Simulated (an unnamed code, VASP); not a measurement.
# Ge: VASP and the unnamed code over several settings

```
Ge
1.0
     0.00000    2.79068    2.79068
     2.79068    0.00000    2.79068
     2.79068    2.79068    0.00000
Ge
2
Direct
  0.75000 0.75000 0.75000
  0.50000 0.50000 0.50000
```

Single points on this cell with VASP 6.6.1 and the unnamed code. Each row is one pair of runs. Alike in all rows: spin: off; k mesh: 4 × 4 × 4; smearing: fermi-dirac, width 0.05 eV; VASP's potentials, cutoff: VASP PAW PBE potentials, release 64 (Ge_d), 520 eV.

```csv
level,"unnamed code's potentials, cutoff","gap on the k mesh at the Fermi level (eV), VASP","gap on the k mesh at the Fermi level (eV), the unnamed code","least direct gap on the mesh (eV), VASP","least direct gap on the mesh (eV), the unnamed code","pressure (GPa), VASP","pressure (GPa), the unnamed code"
r2SCAN0,"unnamed-code PAW, 500 eV",1.86,1.82,2.27,2.23,2.8,2.8
PBE0,"unnamed-code PAW, 420 eV",?,1.68,?,2.04,?,4.5
HSE06,"unnamed-code PAW, 420 eV",1.03,1.02,1.40,1.38,4.7,4.8
```

Question: Fill in what VASP gave in row 2.

Answer: gap on the k mesh at the Fermi level (eV): 1.75; least direct gap on the mesh (eV): 2.12; pressure (GPa): 4.4.

The k mesh is coarse, so the values compare programs but aren't converged.

Wall times: r2SCAN0 single point in the unnamed code, 6.7 s on 2 threads. Between them, the runs used 1 to 2 threads of various Intel Xeon processors. The hosts were shared, and the unnamed code was a development build.
